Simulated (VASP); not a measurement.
A run of VASP 6.6.1 is set up as follows.

Contents of INCAR:

```
PREC = Accurate
ENCUT = 500
EDIFF = 1E-6
ISMEAR = 0
SIGMA = 0.1
LREAL = False
LASPH = True
NELM = 120
ALGO = Normal
ISIF = 2
LWAVE = False
LCHARG = True
GGA = PE
LELF = True
LVHAR = True
NBANDS = 25
GGA_COMPAT = False
```

KPOINTS

```
Automatic mesh
0
Gamma
  10 10 10
```

POSCAR

```
SrB2
1.0
    0.0000000000      3.4266187023      3.4266187023
    3.4266187023      0.0000000000      3.4266187023
    3.4266187023      3.4266187023      0.0000000000
Sr B
2 4
Direct
    0.7500000000      0.7500000000      0.7500000000
    0.5000000000      0.5000000000      0.5000000000
    0.1250000000      0.1250000000      0.1250000000
    0.6250000000      0.1250000000      0.1250000000
    0.1250000000      0.6250000000      0.1250000000
    0.1250000000      0.1250000000      0.6250000000
```

Potentials or basis: VASP PAW PBE potentials, release 64 (Sr_sv, B).

The run is started by

```bash
$ cat potpaw_PBE.64/Sr_sv/POTCAR potpaw_PBE.64/B/POTCAR > POTCAR
$ mpirun -np 1 vasp_std > vasp.out
```

Q: Predict the band gap on the k mesh.

A: Zero (bands 16 and 17 overlap by 3.19 eV).

Q: Predict the pressure.

A: 0.6 GPa.

The PBE single point behind this (6 atoms in its input) took 93 s of wall time on one MPI rank of Intel Xeon 8259CL. The host was shared with other jobs.
